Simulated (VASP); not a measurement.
# Si2W (I4/mmm) in VASP: single point with PBE

Aim: the single point of Si2W with PBE.

Program: VASP 6.6.1. These are calculated values, not measurements. Logs are shortened: lines on timing, memory, paths and dates and some standing lists are left out, and cuts for length are marked.

## 1. The cell of the first run

It takes space group I4/mmm (No. 139, tetragonal). The conventional cell has a = 3.229 Å, b = 3.229 Å, c = 7.868 Å, α = 90.00°, β = 90.00°, γ = 90.00°. Within 3.4 Å of Si (site symmetry 4mm) lie 9 Si at 2.60 to 3.23 Å and 5 W at 2.63 Å. W (site symmetry 4/mmm) has 10 Si at 2.63 Å and 4 W at 3.23 Å within 3.5 Å.

## 2. Single point, PBE

The input, INCAR:

```
SYSTEM = Si2W
ALGO = Normal
EDIFF = 1E-6
ENCUT = 520
GGA = PE
ISIF = 2
ISMEAR = 1
LASPH = .True.
LCHARG = .False.
LREAL = .False.
LWAVE = .False.
NBANDS = 56
NELM = 100
PREC = Accurate
SIGMA = 0.1
```

The input, KPOINTS:

```
k-points
0
Gamma
  4 4 3
  0 0 0
```

The input, POSCAR:

```
Si2W
1.0
    3.2292007286      3.2292007286      0.0000000000
   -3.2292007286      3.2292007286      0.0000000000
    0.0000000000      0.0000000000      7.8679106441
Si W
8 4
Direct
    0.0000000000      0.0000000000      0.3345207121
    0.0000000000      0.5000000000      0.8345207121
    0.5000000000      0.0000000000      0.8345207121
    0.5000000000      0.5000000000      0.3345207121
    0.0000000000      0.0000000000      0.6654792879
    0.0000000000      0.5000000000      0.1654792879
    0.5000000000      0.0000000000      0.1654792879
    0.5000000000      0.5000000000      0.6654792879
    0.0000000000      0.0000000000      0.0000000000
    0.0000000000      0.5000000000      0.5000000000
    0.5000000000      0.0000000000      0.5000000000
    0.5000000000      0.5000000000      0.0000000000
```

Potentials or basis: VASP PAW PBE potentials, release 64 (Si, W_sv).

On the command line:

```sh
cat potpaw_PBE.64/Si/POTCAR potpaw_PBE.64/W_sv/POTCAR > POTCAR
mpirun -np 1 vasp_std > vasp.out
```

OUTCAR:

```text
SYSTEM = Si2W
   EDIFF = 1E-6
   ENCUT = 520
   GGA = PE
   ISIF = 2
   ISMEAR = 1
   LASPH = .True.
   LREAL = .False.
   NELM = 100
   PREC = Accurate

 ion  position               nearest neighbor table
   1  0.000  0.000  0.335-   5 2.60  10 2.63  11 2.63  10 2.63  11 2.63   9 2.63   6 2.64   7 2.64
                             7 2.64   6 2.64
   2  0.000  0.500  0.835-   6 2.60   9 2.63  12 2.63   9 2.63  12 2.63  10 2.63   5 2.64   8 2.64
                             8 2.64   5 2.64
   3  0.500  0.000  0.835-   7 2.60   9 2.63  12 2.63  12 2.63   9 2.63  11 2.63   8 2.64   8 2.64
                             5 2.64   5 2.64
   4  0.500  0.500  0.335-   8 2.60  10 2.63  11 2.63  11 2.63  10 2.63  12 2.63   7 2.64   6 2.64
                             6 2.64   7 2.64
   5  0.000  0.000  0.665-   1 2.60  10 2.63  11 2.63  10 2.63  11 2.63   9 2.63   2 2.64   3 2.64
                             3 2.64   2 2.64
   6  0.000  0.500  0.165-   2 2.60   9 2.63  12 2.63   9 2.63  12 2.63  10 2.63   1 2.64   4 2.64
                             4 2.64   1 2.64
   7  0.500  0.000  0.165-   3 2.60   9 2.63  12 2.63  12 2.63   9 2.63  11 2.63   4 2.64   4 2.64
                             1 2.64   1 2.64
   8  0.500  0.500  0.665-   4 2.60  10 2.63  11 2.63  11 2.63  10 2.63  12 2.63   3 2.64   2 2.64
                             2 2.64   3 2.64
   9  0.000  0.000  0.000-   2 2.63   3 2.63   6 2.63   7 2.63   2 2.63   6 2.63   3 2.63   7 2.63
                             1 2.63   5 2.63  12 3.23  12 3.23  12 3.23  12 3.23
  10  0.000  0.500  0.500-   1 2.63   4 2.63   5 2.63   8 2.63   1 2.63   5 2.63   4 2.63   8 2.63
                             6 2.63   2 2.63  11 3.23  11 3.23  11 3.23  11 3.23
  11  0.500  0.000  0.500-   1 2.63   4 2.63   5 2.63   8 2.63   4 2.63   8 2.63   1 2.63   5 2.63
                             7 2.63   3 2.63  10 3.23  10 3.23  10 3.23  10 3.23
  12  0.500  0.500  0.000-   2 2.63   3 2.63   6 2.63   7 2.63   3 2.63   7 2.63   2 2.63   6 2.63
                             4 2.63   8 2.63   9 3.23   9 3.23   9 3.23   9 3.23

  LATTYP: Found a simple tetragonal cell.
 ALAT       =     4.5667794660
 C/A-ratio  =     1.7228575855

  Lattice vectors:

 A1 = (   3.2292007286,   3.2292007286,   0.0000000000)
 A2 = (  -3.2292007286,   3.2292007286,   0.0000000000)
 A3 = (   0.0000000000,   0.0000000000,   7.8679106441)

Analysis of symmetry for initial positions (statically):
=====================================================================
 Subroutine PRICEL returns following result:

  LATTYP: Found a body centered tetragonal cell.
 ALAT       =     3.2292007286
 C/A-ratio  =     2.4364885634

  Lattice vectors:

 A1 = (   1.6146003643,  -1.6146003643,  -3.9339553221)
 A2 = (  -1.6146003643,   1.6146003643,  -3.9339553220)
 A3 = (   1.6146003643,   1.6146003643,   3.9339553221)

   4 primitive cells build up your supercell.

 Routine SETGRP: Setting up the symmetry group for a
 simple tetragonal supercell.

 Subroutine GETGRP returns: Found 16 space group operations
 (whereof 16 operations were pure point group operations)
 out of a pool of 16 trial point group operations.

The static configuration has the point symmetry D_4h.

Analysis of symmetry for dynamics (positions and initial velocities):
=====================================================================
 Subroutine PRICEL returns following result:

  LATTYP: Found a body centered tetragonal cell.
 ALAT       =     3.2292007286
 C/A-ratio  =     2.4364885634

  Lattice vectors:

 A1 = (   1.6146003643,  -1.6146003643,  -3.9339553221)
 A2 = (  -1.6146003643,   1.6146003643,  -3.9339553220)
 A3 = (   1.6146003643,   1.6146003643,   3.9339553221)

   4 primitive cells build up your supercell.

 Routine SETGRP: Setting up the symmetry group for a
 simple tetragonal supercell.

 Subroutine GETGRP returns: Found 16 space group operations
 (whereof 16 operations were pure point group operations)
 out of a pool of 16 trial point group operations.

The dynamic configuration has the point symmetry D_4h.

[... 30 lines left out ...]

 KPOINTS: k-points

Automatic generation of k-mesh.
 Grid dimensions read from file:
 generate k-points for:    4    4    3

 Generating k-lattice:

  Cartesian coordinates                     Fractional coordinates (reciprocal lattice)
     0.038709269  0.038709269  0.000000000     0.250000000  0.000000000  0.000000000
    -0.038709269  0.038709269  0.000000000     0.000000000  0.250000000  0.000000000
     0.000000000  0.000000000  0.042366182     0.000000000  0.000000000  0.333333333

  Length of vectors
     0.054743173  0.054743173  0.042366182

  Shift w.r.t. Gamma in fractional coordinates (k-lattice)
     0.000000000  0.000000000  0.000000000

 Subroutine IBZKPT returns following result:
 ===========================================

 Found     12 irreducible k-points:

 Following reciprocal coordinates:
            Coordinates               Weight
  0.000000  0.000000  0.000000      1.000000
  0.250000  0.000000  0.000000      4.000000
  0.500000  0.000000  0.000000      2.000000
  0.250000  0.250000  0.000000      4.000000
  0.500000  0.250000  0.000000      4.000000
  0.500000  0.500000  0.000000      1.000000
  0.000000  0.000000  0.333333      2.000000
  0.250000  0.000000  0.333333      8.000000
  0.500000  0.000000  0.333333      4.000000
  0.250000  0.250000  0.333333      8.000000
  0.500000  0.250000  0.333333      8.000000
  0.500000  0.500000  0.333333      2.000000
   k-points           NKPTS =     12   k-points in BZ     NKDIM =     12   number of bands    NBANDS=     56
   number of dos      NEDOS =    301   number of ions     NIONS =     12
   total plane-waves  NPLWV =  77760
   dimension x,y,z NGX =    36 NGY =   36 NGZ =   60
   dimension x,y,z NGXF=    72 NGYF=   72 NGZF=  120
   ions per type =               8   4
   NGX,Y,Z   is equivalent  to a cutoff of  13.11, 13.11, 12.68 a.u.
   NGXF,Y,Z  is equivalent  to a cutoff of  26.21, 26.21, 25.36 a.u.
 SYSTEM =  Si2W
   PREC   = accura    normal or accurate (medium, high low for compatibility)
   ISTART =      0    job   : 0-new  1-cont  2-samecut
   ICHARG =      2    charge: 1-file 2-atom 10-const
   ISPIN  =      1    spin polarized calculation?
   LNONCOLLINEAR =      F non collinear calculations
   LSORBIT =      F    spin-orbit coupling
   LASPH  =      T    aspherical Exc in radial PAW
   ENCUT  =  520.0 eV  38.22 Ry    6.18 a.u.   8.49  8.49 14.63*2*pi/ulx,y,z
   NELM   =    100;   NELMIN=  2; NELMDL= -5     # of ELM steps
   EDIFF  = 0.1E-05   stopping-criterion for ELM
   LREAL  =      F    real-space projection
   EDIFFG = 0.1E-04   stopping-criterion for IOM
   NSW    =      0    number of steps for IOM
   IBRION =     -1    ionic relax: 0-MD 1-quasi-New 2-CG
   NFREE  =      0    steps in history (QN), initial steepest desc. (CG)
   ISIF   =      2    stress and relaxation
   ISYM   =      2    0-nonsym 1-usesym 2-fastsym
   POTIM  = 0.5000    time-step for ionic-motion
   TEBEG  =    0.0;   TEEND  =   0.0 temperature during run
   PSTRESS=    0.0 pullay stress
   NELECT =      88.0000    total number of electrons
   NUPDOWN=      -1.0000    fix difference up-down
   EMIN   =  10.00;   EMAX   =-10.00  energy-range for DOS
   EFERMI =   0.00;   METHOD = LEGACY
   ISMEAR =     1;   SIGMA  =   0.10  broadening in eV -4-tet -1-fermi 0-gaus
   EFERMI_NEDOS =   21; number of points for ismear=-14 and -15
   IALGO  =     38    algorithm
   IMIX   =      4    mixing-type and parameters
     AMIX     =   0.40;   BMIX     =  1.00
     AMIX_MAG =   1.60;   BMIX_MAG =  1.00
  volume/ion in A,a.u.               =      13.67        92.28
  Fermi-wavevector in a.u.,A,eV,Ry     =   1.330074  2.513476 24.070033  1.769098
  Thomas-Fermi vector in A             =   2.459189
   LORBIT       =      0    0 simple, 1 ext, 2 COOP (PROOUT), +10 PAW based schemes
   GGA     = PE    functional components
   LHFCALC =     F    Hartree Fock is set to
   AEXX    =    0.0000 exact exchange contribution
   IVDW    =     0    specifies the selected vdW correction
   LEPSILON=     F    determine dielectric tensor
   LRPA    =     F    only Hartree local field effects (RPA)
 non-spin polarized calculation
 Methfessel and Paxton  Order N= 1 SIGMA  =   0.10
  energy-cutoff  :      520.00
  volume of cell :      164.09
 maximum number of plane-waves:      4451
 NGX is ok and might be reduce to    36

 number of electron      87.9999993 magnetization

 Free energy of the ion-electron system (eV)
  ---------------------------------------------------
  ext. energy  EPLUGINS =         0.00000000
  ---------------------------------------------------
  free energy    TOTEN  =       -99.34164615 eV

  energy without entropy =      -99.34213697  energy(sigma->0) =      -99.34180976

 E-fermi :  11.5991     XC(G=0): -12.4603

 val. band max:       11.5149592001   @ k =   0.2500   0.2500   0.0000
 cond. band min:      12.1217460113   @ k =   0.5000   0.0000   0.0000
 fundamental gap:      0.6067868112
 Fermi energy:        11.5990556680

 k-point     1 :       0.0000    0.0000    0.0000
  band No.  band energies     occupation
      1     -62.1434      2.00000
      2     -62.1433      2.00000
      3     -62.1295      2.00000
      4     -62.1295      2.00000
      5     -26.5534      2.00000
      6     -26.5534      2.00000
[... 697 lines left out ...]
     55      15.2822      0.00000
     56      15.2822      0.00000

------------------------ aborting loop because EDIFF is reached ----------------------------------------

  FORCE on cell =-STRESS in cart. coord.  units (eV):
  Direction    XX          YY          ZZ          XY          YZ          ZX
  --------------------------------------------------------------------------------------
  -------------------------------------------------------------------------------------
  Total       -0.0411026     -0.0411026     -0.0183081      0.0000000      0.0000000     -0.0000000
  in kB       -0.4013290     -0.4013290     -0.1787616      0.0000000      0.0000000     -0.0000000
  external PRESSURE =      -0.3271399 kB  Pullay stress =       0.0000000 kB

 VOLUME and BASIS-vectors are now :
 -----------------------------------------------------------------------------
  energy-cutoff  :      520.00
  volume of cell :      164.09
      direct lattice vectors                 reciprocal lattice vectors
     3.229200729  3.229200729  0.000000000     0.154837076  0.154837076  0.000000000
    -3.229200729  3.229200729  0.000000000    -0.154837076  0.154837076  0.000000000
     0.000000000  0.000000000  7.867910644     0.000000000  0.000000000  0.127098546

 POSITION                                       TOTAL-FORCE (eV/Angst)
 -----------------------------------------------------------------------------------
      0.00000      0.00000      2.63198        -0.000000      0.000000     -0.031450
     -1.61460      1.61460      6.56593        -0.000000     -0.000000     -0.031450
      1.61460      1.61460      6.56593        -0.000000      0.000000     -0.031450
      0.00000      3.22920      2.63198         0.000000     -0.000000     -0.031450
      0.00000      0.00000      5.23593        -0.000000      0.000000      0.031450
     -1.61460      1.61460      1.30198         0.000000      0.000000      0.031450
      1.61460      1.61460      1.30198        -0.000000      0.000000      0.031450
      0.00000      3.22920      5.23593         0.000000     -0.000000      0.031450
      0.00000      0.00000      0.00000        -0.000000     -0.000000     -0.000000
     -1.61460      1.61460      3.93396         0.000000      0.000000     -0.000000
      1.61460      1.61460      3.93396         0.000000     -0.000000     -0.000000
      0.00000      3.22920      0.00000        -0.000000     -0.000000     -0.000000
 -----------------------------------------------------------------------------------
    total drift:                               -0.000000      0.000000      0.000000

  FREE ENERGIE OF THE ION-ELECTRON SYSTEM (eV)
  ---------------------------------------------------
  free  energy   TOTEN  =       -99.3416461484 eV

  energy  without entropy=      -99.3421369719  energy(sigma->0) =      -99.34180976
```

It took 86 s on 1 thread of AMD EPYC 7R13 (Zen 3), shared host; peak memory 0.27 GiB.

Results:

```yaml
Free_energy: -99.3416 eV
Pressure: 0.0 GPa
Largest_force: 0.031 eV/Å
Band_gap_on_the_k_mesh: zero (bands 44 and 45 overlap by 1.04 eV)
```

Forces on the atoms (eV/Å):
```
Si   0.000  0.000 -0.031
Si   0.000  0.000 -0.031
Si   0.000  0.000 -0.031
Si   0.000  0.000 -0.031
Si   0.000  0.000  0.031
Si   0.000  0.000  0.031
Si   0.000  0.000  0.031
Si   0.000  0.000  0.031
W    0.000  0.000  0.000
W    0.000  0.000  0.000
W    0.000  0.000  0.000
W    0.000  0.000  0.000
```

Levels at points of the mesh, in eV from the Fermi level:
```csv
k point,band 41,band 42,band 43,band 44,band 45,band 46,band 47,band 48
"(0.00, 0.00, 0.00)",-0.69,-0.69,-0.34,-0.34,0.75,0.92,2.81,2.89
"(0.50, 0.00, 0.00)",-1.81,-1.81,-0.71,-0.71,0.52,0.52,2.10,2.10
"(0.50, 0.50, 0.00)",-0.52,-0.52,-0.52,-0.52,2.28,2.28,2.28,2.28
```

Caveat: spin-orbit coupling is left out, which moves the levels of the heavy elements.

The gap in the log of VASP goes by the Fermi energy; the results here count the filled bands.